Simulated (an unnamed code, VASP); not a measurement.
# One calculation of Ir, two programs

POSCAR

```
Ir
1.0
    2.8000085430      0.0000000000      0.0000000000
   -1.4000042715      2.4248785290      0.0000000000
    0.0000000000      0.0000000000      4.5426994298
Ir
2
Direct
    0.3333333333      0.6666666667      0.2500000000
    0.6666666667      0.3333333333      0.7500000000
```

File INCAR.step1:

```
ALGO = Normal
EDIFF = 1E-5
ENCUT = 620
GGA = PE
GGA_COMPAT = F
ISMEAR = -1
LASPH = T
LCHARG = F
LREAL = F
LWAVE = T
NBANDS = 24
NELM = 120
PREC = Accurate
SIGMA = 0.1
```

The input INCAR.step2:

```
ALGO = Normal
EDIFF = 1E-6
ENCUT = 620
GGA_COMPAT = F
ISIF = 2
ISMEAR = -1
ISTART = 1
LASPH = T
LCHARG = T
LELF = T
LMIXTAU = T
LREAL = F
LVHAR = T
LWAVE = F
METAGGA = R2SCAN
NBANDS = 24
NELM = 120
PREC = Accurate
SIGMA = 0.1
```

File KPOINTS:

```
k-points
0
Gamma
  15 15 8
```

Input for the unnamed code:

```yaml
crystal:
  lattice:
    - [2.800008543, 0.0, 0.0]
    - [-1.4000042715, 2.424878529, 0.0]
    - [0.0, 0.0, 4.5426994298]
  atoms:
    - { symbol: Ir, position: [0.3333333333, 0.6666666667, 0.25] }
    - { symbol: Ir, position: [0.6666666667, 0.3333333333, 0.75] }
hamiltonian:
  xc: r2scan
  pseudopotentials:
    kind: paw
    paw:
      Ir: "pseudopotentials/Ir.paw"
basis:
  ecutwfc: 500
  fft_grid_basis: typed
kpoints:
  mp_grid: { grid: [15, 15, 8], shift: [0, 0, 0] }
magnetization:
  spin_polarized: false
scf:
  occupations: { method: fermi_dirac, width: 0.1 }
  lower_state_search: "off"
output:
  stress: true
```

Alike in both runs: task single point; functional r2SCAN; k mesh 15 × 15 × 8; occupations fermi-dirac, width 0.1 eV; no spin polarisation.

|  | VASP | unnamed code |
| --- | --- | --- |
| version | VASP 6.6.1 | unnamed code |
| potentials or method | VASP PAW PBE potentials, release 64 (Ir_sv_GW) | plane waves (500 eV) with PAW, scalar-relativistic |
| plane-wave cutoff (eV) | 620 | 500 |
| valence electrons in the cell | 34 | 34 |

```tsv
	VASP	unnamed code	unnamed code less VASP
pressure (GPa)	-24.4	-23.6	+0.83
traceless stress, the component that is largest in VASP (GPa)	-0.47	-0.46	+0.008
```

VASP's potentials were made for PBE, not for r2SCAN.

Spin-orbit coupling is off throughout.

Cost of the runs:

- unnamed code: 16 s of wall time on 1 thread of an Intel Xeon Platinum 8259CL (Skylake/Cascade Lake), started by `dft run input.yaml --threads 1 --pin off --max-ram 3584MiB --backend cpu --events-out ev --progress --plain --runs-dir out`.

Each run was timed once on a host shared with other jobs, which can slow it. A run may also have computed things that aren't shown. The unnamed code was a development build.
